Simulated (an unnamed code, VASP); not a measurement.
# Two plane-wave programs on Al

```
CELL_PARAMETERS angstrom
8.10000 0.00000 0.00000
0.00000 8.10000 0.00000
0.00000 0.00000 8.10000
ATOMIC_POSITIONS crystal
Al 0.50146 0.99476 0.99935
Al 0.73633 0.25036 0.00098
Al 0.75200 0.00288 0.25278
Al 0.99951 0.98484 0.00096
Al 0.26543 0.25037 0.00096
Al 0.50145 0.50454 0.99936
Al 0.74570 0.74904 0.99936
Al 0.24972 0.00018 0.25009
Al 0.49803 0.25037 0.23485
Al 0.75388 0.49598 0.25471
Al 0.49803 0.98467 0.50027
Al 0.68520 0.24826 0.49882
Al 0.75328 0.00420 0.74647
Al 0.99952 0.51401 0.00097
Al 0.25543 0.74903 0.99935
Al 0.00260 0.24824 0.19644
Al 0.24787 0.49872 0.25191
Al 0.50146 0.74903 0.24487
Al 0.00260 0.94796 0.49881
Al 0.29988 0.24825 0.49882
Al 0.49800 0.51419 0.50027
Al 0.73627 0.75140 0.50026
Al 0.24846 0.00142 0.74918
Al 0.49801 0.25037 0.76440
Al 0.75519 0.49466 0.74454
Al 0.99951 0.75138 0.23496
Al 0.00259 0.56230 0.49882
Al 0.26548 0.75138 0.50027
Al 0.00260 0.24825 0.81061
Al 0.24656 0.49745 0.74735
Al 0.50145 0.74904 0.75468
Al 0.99951 0.75140 0.76428
Al 0.98978 0.25702 0.50482
```

Alike in both runs: functional PBE; dispersion D3(BJ); k mesh 3 × 3 × 3; occupations gaussian, width 0.05 eV; no spin polarisation.

The unnamed code relaxed the structure, and its values are those at the end. VASP's run is a single point on that final structure, the one shown.

|  | VASP | unnamed code |
| --- | --- | --- |
| version | VASP 6.6.1 | unnamed code |
| potentials or method | VASP PAW PBE potentials, release 64 (Al) | scalar-relativistic, plane waves, PAW |
| plane-wave cutoff (eV) | 520 | 420 |
| valence electrons in the cell | 99 | 99 |

```tsv
	VASP	unnamed code	unnamed code less VASP
rms of the force components (eV/Å)	0.003	0.003	-0.0004
```

Cost of the runs:

|  | unnamed code | VASP |
| --- | --- | --- |
| wall time | 39 s | not given |
| run on | 4 threads | 1 core |
| processor | Intel Xeon Platinum 8488C (Sapphire Rapids) | Intel Xeon 6975P-C (Granite Rapids) |
| launch command | `dft run input.yaml --threads 4 --pin off --max-ram 10240MiB --backend cpu --events-out ev --progress --plain --runs-dir out` | `mpirun -np 1 vasp_std > vasp.out` |

Each time is that of a single run on a shared host, so it is rough. The unnamed code's time covers its whole relaxation, of 6 steps. The unnamed code was a development build.
